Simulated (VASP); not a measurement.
La3P4: single point with PBE

La3P4:

```
P La
1.0
    -2.84262    2.95798    5.94645
     3.08087   -3.02068    6.09693
     3.04779    3.07538    0.04389
P La
4 3
Direct
  0.22543 0.26083 0.98044
  0.25649 0.73928 0.51036
  0.78031 0.25767 0.51078
  0.73847 0.75440 0.99633
  0.99617 0.01263 0.95081
  0.00298 0.49449 0.54714
  0.47856 0.49281 0.97655
```

- Program: VASP 6.6.1
- Task: single point
- Functional: PBE
- Potentials or basis: VASP PAW PBE potentials, release 64 (P, La)
- Cutoff: 400 eV
- k mesh: 3 × 3 × 4, shifted
- Occupations: methfessel-paxton, width 0.0345 eV
- Spin: no spin polarisation
- Dipole correction: no
- Charge: -1
- Further INCAR settings: ALGO = Normal; EDIFF = 1e-06; NBANDS = 36; NELECT = 54.0

```yaml
Largest_force: 2.004 eV/Å
```

Forces on the atoms (eV/Å):
```
P    0.427  0.623  0.321
P   -0.225 -0.420 -0.218
P    0.001 -0.931 -0.623
P   -0.131  0.494 -0.029
La   0.333  1.299 -0.579
La  -0.430 -1.923  0.363
La   0.026  0.858  0.766
```

Levels at points of the mesh, in eV from the Fermi level:
| k point | band 25 | band 26 | band 27 | band 28 | band 29 | band 30 |
| --- | --- | --- | --- | --- | --- | --- |
| (0.50, 0.50, 0.00) | -0.61 | -0.17 | -0.10 | 0.08 | 1.08 | 2.27 |
| (0.50, 0.50, 0.50) | -0.19 | -0.13 | -0.10 | 0.00 | 0.90 | 1.02 |

Run time: 2.5 min on 1 thread of Intel(R) Xeon(R) Processor (Emerald Rapids), on a shared host, peak memory 0.3 GiB.

Caveat: the k points lie up to 0.36 Å⁻¹ apart; the cell carries a net charge on a neutralising background, which shifts energy and pressure; the cell is charged against a uniform background, so pressure and absolute levels hang on convention; spin-orbit coupling is left out, which moves the levels of the heavy elements; forces of over 1 eV/Å act on the atoms, so gaps and moduli don't describe the material at rest.
